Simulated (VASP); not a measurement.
# Si (I4/mmm) in VASP: notebook

Runs on Si. Level: LDA. Tasks: single point, relaxation of cell and atoms.

All numbers are computed with VASP 6.6.1; they aren't measurements. Logs are shortened: lines on timing, memory, paths and dates and some standing lists are left out, and cuts for length are marked.

### 1 The cell of the first run

Symmetry: I4/mmm, No. 139, tetragonal system. The conventional cell has a = 6.604 Å, b = 6.604 Å, c = 3.816 Å, α = 90.00°, β = 90.00°, γ = 90.00°. Si (site symmetry m2m) has 4 Si at 2.33 to 2.36 Å within 3.1 Å.

### 2 Single point, LDA

Input file INCAR:

```
  ALGO = Normal
  EDIFF = 1E-6
  ENCUT = 500
  GGA_COMPAT = F
  ISIF = 2
  ISMEAR = 0
  LASPH = T
  LCHARG = T
  LELF = T
  LREAL = F
  LVHAR = T
  LWAVE = F
  NBANDS = 16
  NELM = 120
  PREC = Accurate
  SIGMA = 0.01
```

Input file KPOINTS:

```
k-points
0
Gamma
  8 8 8
```

Input file POSCAR:

```
Si
1.0
   -3.3020253701      3.3020253701      1.9077770929
    3.3020253701     -3.3020253701      1.9077770929
    3.3020253701      3.3020253701     -1.9077770929
Si
4
Direct
    0.1788033018      0.1788033018      0.3576066035
    0.8211966982      0.8211966982      0.6423933965
    0.1788033018      0.8211966982      0.0000000000
    0.8211966982      0.1788033018      0.0000000000
```

Potentials or basis: VASP PAW LDA potentials, release 64 (Si).

Launch:

```console
> cat potpaw_LDA.64/Si/POTCAR > POTCAR
> mpirun -np 1 vasp_std > vasp.out
```

OUTCAR:

```text
EDIFF = 1E-6
   ENCUT = 500
   ISIF = 2
   ISMEAR = 0
   LASPH = T
   LREAL = F
   NELM = 120
   PREC = Accurate

 ion  position               nearest neighbor table
   1  0.179  0.179  0.358-   2 2.33   2 2.33   3 2.36   4 2.36
   2  0.821  0.821  0.642-   1 2.33   1 2.33   4 2.36   3 2.36
   3  0.179  0.821  0.000-   4 2.33   4 2.33   2 2.36   1 2.36
   4  0.821  0.179  0.000-   3 2.33   3 2.33   2 2.36   1 2.36

  LATTYP: Found a body centered tetragonal cell.
 ALAT       =     6.6040507402
 C/A-ratio  =     0.5777596714

  Lattice vectors:

 A1 = (  -3.3020253701,   3.3020253701,   1.9077770929)
 A2 = (   3.3020253701,  -3.3020253701,   1.9077770929)
 A3 = (   3.3020253701,   3.3020253701,  -1.9077770929)

Analysis of symmetry for initial positions (statically):
=====================================================================
 Subroutine PRICEL returns:
 Original cell was already a primitive cell.

 Routine SETGRP: Setting up the symmetry group for a
 body centered tetragonal supercell.

 Subroutine GETGRP returns: Found 16 space group operations
 (whereof 16 operations were pure point group operations)
 out of a pool of 16 trial point group operations.

The static configuration has the point symmetry D_4h.

Analysis of symmetry for dynamics (positions and initial velocities):
=====================================================================
 Subroutine PRICEL returns:
 Original cell was already a primitive cell.

 Routine SETGRP: Setting up the symmetry group for a
 body centered tetragonal supercell.

 Subroutine GETGRP returns: Found 16 space group operations
 (whereof 16 operations were pure point group operations)
 out of a pool of 16 trial point group operations.

The dynamic configuration has the point symmetry D_4h.

 Subroutine INISYM returns: Found 16 space group operations
 (whereof 16 operations are pure point group operations),
 and found     1 'primitive' translations

----------------------------------------------------------------------------------------

                                     Primitive cell

  volume of cell :      83.2048

  direct lattice vectors                    reciprocal lattice vectors
    -3.302025370  3.302025370  1.907777093     0.000000000  0.151422216  0.262085126
     3.302025370 -3.302025370  1.907777093     0.151422216  0.000000000  0.262085126
     3.302025370  3.302025370 -1.907777093     0.151422216  0.151422216  0.000000000

  length of vectors
     5.044438177  5.044438177  5.044438177     0.302683500  0.302683500  0.214143352

  position of ions in fractional coordinates (direct lattice)
     0.178803302  0.178803302  0.357606604
     0.821196698  0.821196698  0.642393396
     0.178803302  0.821196698  0.000000000
     0.821196698  0.178803302  0.000000000

  ion indices of the primitive-cell ions
   primitive index   ion index
                 1           1
                 2           2
                 3           3
                 4           4

----------------------------------------------------------------------------------------

 KPOINTS: k-points

Automatic generation of k-mesh.
 Grid dimensions read from file:
 generate k-points for:    8    8    8

 Generating k-lattice:

  Cartesian coordinates                     Fractional coordinates (reciprocal lattice)
     0.000000000  0.018927777  0.032760641     0.125000000  0.000000000  0.000000000
     0.018927777  0.000000000  0.032760641     0.000000000  0.125000000  0.000000000
     0.018927777  0.018927777  0.000000000     0.000000000  0.000000000  0.125000000

  Length of vectors
     0.037835437  0.037835437  0.026767919

  Shift w.r.t. Gamma in fractional coordinates (k-lattice)
     0.000000000  0.000000000  0.000000000

 Subroutine IBZKPT returns following result:
 ===========================================

 Found     59 irreducible k-points:

 Following reciprocal coordinates:
            Coordinates               Weight
  0.000000  0.000000  0.000000      1.000000
  0.125000  0.000000 -0.000000      8.000000
  0.250000  0.000000 -0.000000      8.000000
  0.375000  0.000000 -0.000000      8.000000
  0.500000  0.000000 -0.000000      4.000000
  0.125000  0.125000 -0.000000      8.000000
[... 16 lines left out ...]
  0.250000  0.125000  0.125000     16.000000
  0.375000  0.125000  0.125000      8.000000
 [... further k-points ...]
   k-points           NKPTS =     59   k-points in BZ     NKDIM =     59   number of bands    NBANDS=     16
   number of dos      NEDOS =    301   number of ions     NIONS =      4
   total plane-waves  NPLWV =  64000
   dimension x,y,z NGX =    40 NGY =   40 NGZ =   40
   dimension x,y,z NGXF=    80 NGYF=   80 NGZF=   80
   ions per type =               4
   NGX,Y,Z   is equivalent  to a cutoff of  13.18, 13.18, 13.18 a.u.
   NGXF,Y,Z  is equivalent  to a cutoff of  26.37, 26.37, 26.37 a.u.
 SYSTEM =  unknown system
   PREC   = accura    normal or accurate (medium, high low for compatibility)
   ISTART =      0    job   : 0-new  1-cont  2-samecut
   ICHARG =      2    charge: 1-file 2-atom 10-const
   ISPIN  =      1    spin polarized calculation?
   LNONCOLLINEAR =      F non collinear calculations
   LSORBIT =      F    spin-orbit coupling
   LASPH  =      T    aspherical Exc in radial PAW
   ENCUT  =  500.0 eV  36.75 Ry    6.06 a.u.   9.20  9.20  9.20*2*pi/ulx,y,z
   NELM   =    120;   NELMIN=  2; NELMDL= -5     # of ELM steps
   EDIFF  = 0.1E-05   stopping-criterion for ELM
   LREAL  =      F    real-space projection
   EDIFFG = 0.1E-04   stopping-criterion for IOM
   NSW    =      0    number of steps for IOM
   IBRION =     -1    ionic relax: 0-MD 1-quasi-New 2-CG
   NFREE  =      0    steps in history (QN), initial steepest desc. (CG)
   ISIF   =      2    stress and relaxation
   ISYM   =      2    0-nonsym 1-usesym 2-fastsym
   POTIM  = 0.5000    time-step for ionic-motion
   TEBEG  =    0.0;   TEEND  =   0.0 temperature during run
   PSTRESS=    0.0 pullay stress
   NELECT =      16.0000    total number of electrons
   NUPDOWN=      -1.0000    fix difference up-down
   EMIN   =  10.00;   EMAX   =-10.00  energy-range for DOS
   EFERMI =   0.00;   METHOD = LEGACY
   ISMEAR =     0;   SIGMA  =   0.01  broadening in eV -4-tet -1-fermi 0-gaus
   EFERMI_NEDOS =   21; number of points for ismear=-14 and -15
   IALGO  =     38    algorithm
   IMIX   =      4    mixing-type and parameters
     AMIX     =   0.40;   BMIX     =  1.00
     AMIX_MAG =   1.60;   BMIX_MAG =  1.00
  volume/ion in A,a.u.               =      20.80       140.37
  Fermi-wavevector in a.u.,A,eV,Ry     =   0.944928  1.785655 12.148489  0.892889
  Thomas-Fermi vector in A             =   2.072780
   LORBIT       =      0    0 simple, 1 ext, 2 COOP (PROOUT), +10 PAW based schemes
   GGA     = CA    functional components
   LHFCALC =     F    Hartree Fock is set to
   AEXX    =    0.0000 exact exchange contribution
   IVDW    =     0    specifies the selected vdW correction
   LEPSILON=     F    determine dielectric tensor
   LRPA    =     F    only Hartree local field effects (RPA)
 non-spin polarized calculation
 Gauss-broadening in eV      SIGMA  =   0.01
  energy-cutoff  :      500.00
  volume of cell :       83.20
 maximum number of plane-waves:      2130
 NGX is ok and might be reduce to    40

 number of electron      16.0000000 magnetization

 Free energy of the ion-electron system (eV)
  ---------------------------------------------------
  ext. energy  EPLUGINS =         0.00000000
  ---------------------------------------------------
  free energy    TOTEN  =       -23.38059622 eV

  energy without entropy =      -23.38059622  energy(sigma->0) =      -23.38059622

 E-fermi :   5.6469     XC(G=0):  -9.3862

 val. band max:        5.5999554340   @ k =   0.5000   0.5000   0.5000
 cond. band min:       5.7480854173   @ k =   0.2500   0.2500   0.2500
 fundamental gap:      0.1481299833
 Fermi energy:         5.6468755420

 k-point     1 :       0.0000    0.0000    0.0000
  band No.  band energies     occupation
      1      -6.5930      2.00000
      2      -2.2762      2.00000
      3      -0.0333      2.00000
      4      -0.0333      2.00000
      5       1.7434      2.00000
      6       4.0915      2.00000
[... 8 lines left out ...]
     15      11.0024      0.00000
     16      12.2972      0.00000

 k-point     2 :       0.1250    0.0000   -0.0000
  band No.  band energies     occupation
      1      -6.4171      2.00000
      2      -2.3130      2.00000
      3      -0.2558      2.00000
      4       0.2152      2.00000
      5       1.8924      2.00000
      6       3.1782      2.00000
[... 8 lines left out ...]
     15      10.3929      0.00000
     16      13.1928      0.00000

 k-point     3 :       0.2500    0.0000   -0.0000
  band No.  band energies     occupation
      1      -5.9046      2.00000
      2      -2.2968      2.00000
      3      -0.9096      2.00000
      4       0.4067      2.00000
      5       1.8595      2.00000
      6       2.1054      2.00000
[... 8 lines left out ...]
     15      11.4810      0.00000
     16      11.5725      0.00000

 k-point     4 :       0.3750    0.0000   -0.0000
  band No.  band energies     occupation
      1      -5.1332      2.00000
      2      -2.1115      2.00000
      3      -1.9812      2.00000
      4      -0.1794      2.00000
      5       1.2717      2.00000
      6       2.0571      2.00000
[... 8 lines left out ...]
     15      11.8378      0.00000
     16      12.8914      0.00000
[... 324 lines left out ...]
 k-point    22 :       0.1250    0.1250    0.1250
  band No.  band energies     occupation
      1      -5.7441      2.00000
      2      -2.8878      2.00000
      3      -0.2346      2.00000
      4      -0.2165      2.00000
      5       2.1021      2.00000
      6       2.3813      2.00000
[... 8 lines left out ...]
     15      11.4051      0.00000
     16      12.1559      0.00000

 k-point    23 :       0.2500    0.1250    0.1250
  band No.  band energies     occupation
      1      -5.0092      2.00000
      2      -2.7369      2.00000
      3      -1.4441      2.00000
      4      -0.6728      2.00000
      5       1.7074      2.00000
      6       2.5780      2.00000
[... 8 lines left out ...]
     15      12.5290      0.00000
     16      13.3955      0.00000

 k-point    24 :       0.3750    0.1250    0.1250
  band No.  band energies     occupation
      1      -4.5104      2.00000
      2      -2.5858      2.00000
      3      -2.1771      2.00000
      4      -1.0190      2.00000
      5       1.6199      2.00000
      6       2.6855      2.00000
[... 8 lines left out ...]
     15      12.9250      0.00000
     16      13.9662      0.00000

 [... further k-points ...]

------------------------ aborting loop because EDIFF is reached ----------------------------------------

  FORCE on cell =-STRESS in cart. coord.  units (eV):
  Direction    XX          YY          ZZ          XY          YZ          ZX
  --------------------------------------------------------------------------------------
  -------------------------------------------------------------------------------------
  Total        0.0276286      0.0276286      0.0171284      0.0000000      0.0000000     -0.0000000
  in kB        0.5320112      0.5320112      0.3298208      0.0000000      0.0000000     -0.0000000
  external PRESSURE =       0.4646144 kB  Pullay stress =       0.0000000 kB

 VOLUME and BASIS-vectors are now :
 -----------------------------------------------------------------------------
  energy-cutoff  :      500.00
  volume of cell :       83.20
      direct lattice vectors                 reciprocal lattice vectors
    -3.302025370  3.302025370  1.907777093     0.000000000  0.151422216  0.262085126
     3.302025370 -3.302025370  1.907777093     0.151422216  0.000000000  0.262085126
     3.302025370  3.302025370 -1.907777093     0.151422216  0.151422216  0.000000000

 POSITION                                       TOTAL-FORCE (eV/Angst)
 -----------------------------------------------------------------------------------
      1.18083      1.18083      0.00000         0.002205      0.002205     -0.000000
      2.12120      2.12120      1.90778        -0.002205     -0.002205      0.000000
      2.12120     -2.12120      1.90778        -0.002205      0.002205     -0.000000
     -2.12120      2.12120      1.90778         0.002205     -0.002205      0.000000
 -----------------------------------------------------------------------------------
    total drift:                                0.000000     -0.000000      0.000000

  FREE ENERGIE OF THE ION-ELECTRON SYSTEM (eV)
  ---------------------------------------------------
  free  energy   TOTEN  =       -23.3805962243 eV

  energy  without entropy=      -23.3805962243  energy(sigma->0) =      -23.38059622
```

It took 82 s on 1 thread of Intel Xeon 8259CL, shared host; peak memory 0.21 GiB.

Results:

| Quantity | Value |
| --- | --- |
| Free energy | -23.3806 eV |
| Pressure | 0.0 GPa |
| Largest force | 0.003 eV/Å |
| Band gap on the k mesh | 0.15 eV (least direct gap 0.27 eV) |

Forces on the atoms (eV/Å):
```
Si   0.002  0.002  0.000
Si  -0.002 -0.002  0.000
Si  -0.002  0.002  0.000
Si   0.002 -0.002  0.000
```

Levels at points of the mesh, in eV from the valence-band top:
| k point | band 4 | band 5 | band 6 | band 7 | band 8 | band 9 | band 10 | band 11 | band 12 | band 13 |
| --- | --- | --- | --- | --- | --- | --- | --- | --- | --- | --- |
| (0.00, 0.00, 0.00) | -5.63 | -3.86 | -1.51 | -1.51 | -0.57 | 1.37 | 1.56 | 1.56 | 2.25 | 2.25 |
| (0.50, 0.00, 0.00) | -6.20 | -4.45 | -3.59 | -2.44 | -1.45 | 0.71 | 2.32 | 2.92 | 3.44 | 4.18 |
| (0.50, 0.50, 0.00) | -4.98 | -2.91 | -2.04 | -1.96 | -1.65 | 1.55 | 1.84 | 1.87 | 3.97 | 4.30 |
| (0.50, 0.50, 0.50) | -5.17 | -2.99 | -0.22 | 0.00 | 0.00 | 0.27 | 3.33 | 3.47 | 4.00 | 4.48 |

A k mesh can miss the band edges.

### 3 Relaxation of cell and atoms, LDA

This run uses another cell than the first one, of 21.26 Å³/atom.

Input file INCAR:

```
PREC = Accurate ; ENCUT = 500
EDIFF = 1E-7 ; ISMEAR = 0
SIGMA = 0.01 ; LREAL = F
LASPH = T ; NELM = 120
ALGO = Normal ; ISIF = 3
LWAVE = F ; LCHARG = F
IBRION = 2 ; NSW = 100
EDIFFG = -0.002 ; GGA_COMPAT = F
NELMIN = 4
```

Input file KPOINTS:

```
Automatic mesh
0
Gamma
  8 8 8
```

Input file POSCAR:

```
Si
1.0
   -3.3254442900      3.3254442900      1.9223856600
    3.3254442900     -3.3254442900      1.9223856600
    3.3254442900      3.3254442900     -1.9223856600
Si
4
Direct
    0.1788010600      0.1788010600      0.3576021200
    0.8211989400      0.8211989400      0.6423978800
    0.1788010600      0.8211989400      0.0000000000
    0.8211989400      0.1788010600      0.0000000000
```

Potentials or basis: VASP PAW LDA potentials, release 64 (Si).

Launch:

```console
> cat potpaw_LDA.64/Si/POTCAR > POTCAR
> mpirun -np 1 vasp_std > vasp.out
```

OUTCAR:

```text
PREC = Accurate
   ENCUT = 500
   EDIFF = 1E-7
   ISMEAR = 0
   LREAL = F
   LASPH = T
   NELM = 120
   ISIF = 3
   IBRION = 2
   NSW = 100
   EDIFFG = -0.002
   NELMIN = 4

 ion  position               nearest neighbor table
   1  0.179  0.179  0.358-   2 2.34   2 2.34   3 2.38   4 2.38
   2  0.821  0.821  0.642-   1 2.34   1 2.34   4 2.38   3 2.38
   3  0.179  0.821  0.000-   4 2.34   4 2.34   2 2.38   1 2.38
   4  0.821  0.179  0.000-   3 2.34   3 2.34   2 2.38   1 2.38

  LATTYP: Found a body centered tetragonal cell.
 ALAT       =     6.6508885800
 C/A-ratio  =     0.5780838566

  Lattice vectors:

 A1 = (  -3.3254442900,   3.3254442900,   1.9223856600)
 A2 = (   3.3254442900,  -3.3254442900,   1.9223856600)
 A3 = (   3.3254442900,   3.3254442900,  -1.9223856600)

Analysis of symmetry for initial positions (statically):
[... 504 lines left out ...]
      3      -0.0391      2.00000
      4      -0.0391      2.00000
      5       1.7385      2.00000
      6       4.0870      2.00000
      7       4.0870      2.00000
      8       5.0213      2.00000
      9       6.9637      0.00000
     10       7.1495      0.00000
     11       7.1495      0.00000
     12       7.8475      0.00000
[... 331 lines left out ...]
 k-point    24 :       0.3750    0.1250    0.1250
  band No.  band energies     occupation
      1      -4.5134      2.00000
      2      -2.5899      2.00000
      3      -2.1819      2.00000
      4      -1.0240      2.00000
      5       1.6148      2.00000
      6       2.6798      2.00000
      7       3.2924      2.00000
      8       3.8789      2.00000
      9       6.4251      0.00000
     10       6.8427      0.00000
     11       7.8888      0.00000
     12       8.4904      0.00000

 [... further k-points ...]

------------------------ aborting loop because EDIFF is reached ----------------------------------------

  FORCE on cell =-STRESS in cart. coord.  units (eV):
  Direction    XX          YY          ZZ          XY          YZ          ZX
  --------------------------------------------------------------------------------------
  -------------------------------------------------------------------------------------
  Total       -0.0079661     -0.0079661      0.0036842      0.0000000      0.0000000     -0.0000000
  in kB       -0.1532884     -0.1532884      0.0708947      0.0000000      0.0000000     -0.0000000
  external PRESSURE =      -0.0785607 kB  Pullay stress =       0.0000000 kB
[... 19 lines left out ...]
  FREE ENERGIE OF THE ION-ELECTRON SYSTEM (eV)
  ---------------------------------------------------
  free  energy   TOTEN  =       -23.3807684788 eV

  energy  without entropy=      -23.3807684788  energy(sigma->0) =      -23.38076848

 reached required accuracy - stopping structural energy minimisation
```

CONTCAR:

```text
Si
   1.00000000000000
    -3.3030951603754048    3.3030951603754048    1.9078456868052516
     3.3030951603754048   -3.3030951603754048    1.9078456868052516
     3.3030951603754048    3.3030951603754048   -1.9078456868052516
  Si
     4
Direct
     0.1787957853038946    0.1787957853038946    0.3575915706077962
     0.8212042146961054    0.8212042146961054    0.6424084293922034
     0.1787957853038946    0.8212042146961054    0.0000000000000000
     0.8212042146961054    0.1787957853038946    0.0000000000000000

  0.00000000E+00  0.00000000E+00  0.00000000E+00
  0.00000000E+00  0.00000000E+00  0.00000000E+00
  0.00000000E+00  0.00000000E+00  0.00000000E+00
  0.00000000E+00  0.00000000E+00  0.00000000E+00
```

Run time: 3.9 min. Hardware: 1 thread of Intel Xeon 8259CL, shared host; peak memory 0.21 GiB.

What came out:

```
Free energy                           : -23.3808 eV
Relaxed volume                        : 20.82 Å³/atom
Relaxed cell                          : a = 5.046 Å, b = 5.046 Å, c = 5.046 Å, α = 98.22°, β = 98.22°, γ = 135.57°
Space group after relaxing (to 0.1 Å) : I4/mmm (No. 139)
Energy gained by relaxing             : 2.6 meV/atom
Ionic steps                           : 9
Pressure after relaxing               : 0.0 GPa
Band gap on the k mesh                : 0.15 eV (least direct gap 0.27 eV)
```

The path:
```tsv
step	energy change (eV)	largest force (eV/Å)	pressure (GPa)	volume (Å³)
1	0.0000	0.0211	-1.81	85.04
2	-0.0057	0.0433	1.28	82.11
3	-0.0103	0.0170	0.00	83.26
4	-0.0103	0.0179	0.03	83.23
5	-0.0103	0.0083	0.04	83.22
6	-0.0103	0.0023	0.04	83.22
7	-0.0103	0.0005	-0.02	83.27
8	-0.0103	0.0008	-0.01	83.26
9	-0.0103	0.0008	-0.01	83.26
```

Final structure:
```
Si
1.0
    -3.30310    3.30310    1.90785
     3.30310   -3.30310    1.90785
     3.30310    3.30310   -1.90785
Si
4
Direct
  0.17880 0.17880 0.35759
  0.82120 0.82120 0.64241
  0.17880 0.82120 0.00000
  0.82120 0.17880 0.00000
```

A k mesh can miss the band edges.
